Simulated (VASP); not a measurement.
A run of VASP 6.6.1 is set up as follows.

INCAR

```
SYSTEM = Ir3S
PREC = Accurate
ENCUT = 400
EDIFF = 1E-6
ISMEAR = 0
SIGMA = 0.1
LREAL = .False.
LASPH = .True.
NELM = 120
ALGO = Normal
ISIF = 2
LWAVE = .False.
LCHARG = .True.
LDIPOL = .True.
IDIPOL = 3
DIPOL = 0.5 0.5 0.366
GGA = PE
LELF = .True.
LVHAR = .True.
LVACPOTAV = .True.
NBANDS = 24
GGA_COMPAT = .False.
NELMDL = -8
```

KPOINTS

```
Automatic mesh
0
Gamma
  12 12 1
  0 0 0
```

File POSCAR:

```
Ir3S
1.0
    2.7367600872      0.0000000000      0.0000000000
   -1.3683800436      2.3701037596      0.0000000000
    0.0000000000      0.0000000000     19.8425800674
Ir S
3 1
Direct
    0.6666666667      0.3333333333      0.2015866881
    0.3333333333      0.6666666666      0.3110139949
    0.0000000000      0.0000000000      0.4204382716
    0.3333333333      0.1666666666      0.5319711749
```

Potentials or basis: VASP PAW PBE potentials, release 64 (Ir, S).

Launch:

```sh
$ cat potpaw_PBE.64/Ir/POTCAR potpaw_PBE.64/S/POTCAR > POTCAR
$ mpirun -np 1 vasp_std > vasp.out
```

(1) Estimate the band gap on the k mesh.

(2) Predict the largest force.

Results:

(1) zero (an odd number of electrons rules out a gap without spin polarisation).

(2) 0.850 eV/Å.

Caveat: spin-orbit coupling is left out, which moves the levels of the heavy elements.

Cost: the PBE single point behind this (4 atoms in its input) took 3.9 min on one MPI rank of Intel Xeon 8481C. The host was shared, so the time is rough.
